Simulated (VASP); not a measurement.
Input of a VASP 6.6.1 run:

Contents of INCAR:

```
SYSTEM = MgZn3Te4
PREC     = Accurate       ! precision mode
ENCUT    = 600            ! plane-wave cutoff, eV
EDIFF    = 1E-6           ! SCF threshold, eV
ISMEAR   = 0              ! smearing method
SIGMA    = 0.1            ! smearing width, eV
LREAL    = .FALSE.        ! projectors in reciprocal space
LASPH    = .TRUE.         ! aspherical terms in the spheres
NELM     = 120            ! most SCF steps
ALGO     = Normal         ! electronic algorithm
ISIF     = 2              ! what is computed and relaxed
LWAVE    = .FALSE.        ! write WAVECAR
LCHARG   = .FALSE.        ! write CHGCAR
GGA      = PE             ! functional
NBANDS   = 41             ! bands
GGA_COMPAT= .FALSE.
```

The input KPOINTS:

```
Automatic mesh
0
G
  4 4 4
  0 0 0
```

The input POSCAR:

```
MgZn3Te4
1.0
   -2.9203206400      2.9203206400      5.8406412800
    2.9203206400     -2.9203206400      5.8406412800
    2.9203206400      2.9203206400     -5.8406412800
Mg Zn Te
1 3 4
Direct
    0.5000000000      0.5000000000      0.0000000000
    0.7500000000      0.2500000000      0.5000000000
    0.2500000000      0.7500000000      0.5000000000
    0.0000000000      0.0000000000      0.0000000000
    0.5000000000      0.0000000000      0.5000000000
    0.0000000000      0.5000000000      0.5000000000
    0.2500000000      0.2500000000      0.0000000000
    0.7500000000      0.7500000000      0.0000000000
```

Potentials or basis: VASP PAW PBE potentials, release 64 (Mg, Zn, Te).

Command:

```console
$ cat potpaw_PBE.64/Mg/POTCAR potpaw_PBE.64/Zn/POTCAR potpaw_PBE.64/Te/POTCAR > POTCAR
$ mpirun -np 1 vasp_std > vasp.out
```

Problem. What does it give for the band gap on the k mesh?

Solution. Zero (bands 31 and 32 overlap by 1.33 eV).

Problem. What does it give for the largest force?

Solution. 0.256 eV/Å.

Problem. Predict the pressure.

Solution. -0.2 GPa.

Forces on the atoms (eV/Å):
```
Mg   0.000  0.000  0.000
Zn   0.000  0.000  0.000
Zn   0.000  0.000  0.000
Zn   0.000  0.000  0.000
Te   0.000  0.000  0.000
Te   0.000  0.000  0.000
Te   0.000  0.000 -0.256
Te   0.000  0.000  0.256
```

Caveat: spin-orbit coupling is left out, which moves the levels of the heavy elements.

The PBE single point behind this (8 atoms in its input) needed 5.6 min on one MPI rank of Intel Xeon 8481C. The host was shared with other jobs.
